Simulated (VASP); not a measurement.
# Bi: relaxation of cell and atoms with PBEsol

Bi:

```
Bi
1.0
    -1.99685    1.99685    1.99685
     1.99685   -1.99685    1.99685
     1.99685    1.99685   -1.99685
Bi
1
Cartesian
  0.0000 0.0000 0.0000
```

This isn't the form of Bi at room conditions, which is rhombohedral.

| Property | Result |
| --- | --- |
| Program | VASP 6.6.1 |
| Task | relaxation of cell and atoms |
| Functional | PBEsol |
| Potentials or basis | VASP PAW PBE potentials, release 64 (Bi_d) |
| Cutoff | 500 eV |
| k mesh | 11 × 11 × 11 |
| Occupations | fermi-dirac, width 0.1 eV |
| Spin | no spin polarisation |
| Dipole correction | no |
| Further INCAR settings | ALGO = Normal; EDIFF = 1e-07; IBRION = 2; EDIFFG = -0.01; NSW = 80; ISIF = 3 |

The relaxed volume is 30.06 Å³/atom and the relaxed cell is a = 3.393 Å, b = 3.393 Å, c = 3.393 Å, α = 109.47°, β = 109.47°, γ = 109.47°. The space group after relaxing (to 0.1 Å) is Im-3m (No. 229) and the energy gained by relaxing is 17.9 meV/atom. The ionic steps are 3, the pressure after relaxing is 0.0 GPa and the band gap on the k mesh is zero (an odd number of electrons rules out a gap without spin polarisation).

The path:
```csv
step,energy change (eV),largest force (eV/Å),pressure (GPa),volume (Å³)
1,0.0000,0.0000,-3.02,31.85
2,-0.0125,0.0000,1.96,29.16
3,-0.0179,0.0000,-0.01,30.06
```

Final structure:
```
CELL_PARAMETERS angstrom
-1.95875 1.95875 1.95875
1.95875 -1.95875 1.95875
1.95875 1.95875 -1.95875
ATOMIC_POSITIONS crystal
Bi 0.00000 0.00000 0.00000
```

Levels at points of the mesh, in eV from the Fermi level:
```
           k point  band 3  band 4  band 5  band 6  band 7  band 8  band 9  band 10  band 11
(0.00, 0.00, 0.00)  -22.96  -22.81  -22.81  -13.76    5.39    5.39    5.39     9.58    10.50
```

Run time: 53 s on 1 thread of Intel Xeon 8481C (shared host), peak memory 0.17 GiB.

Caveat: the PAW data sets were made with another functional, which shifts forces and pressure a little; spin-orbit coupling is left out, which moves the levels of the heavy elements.
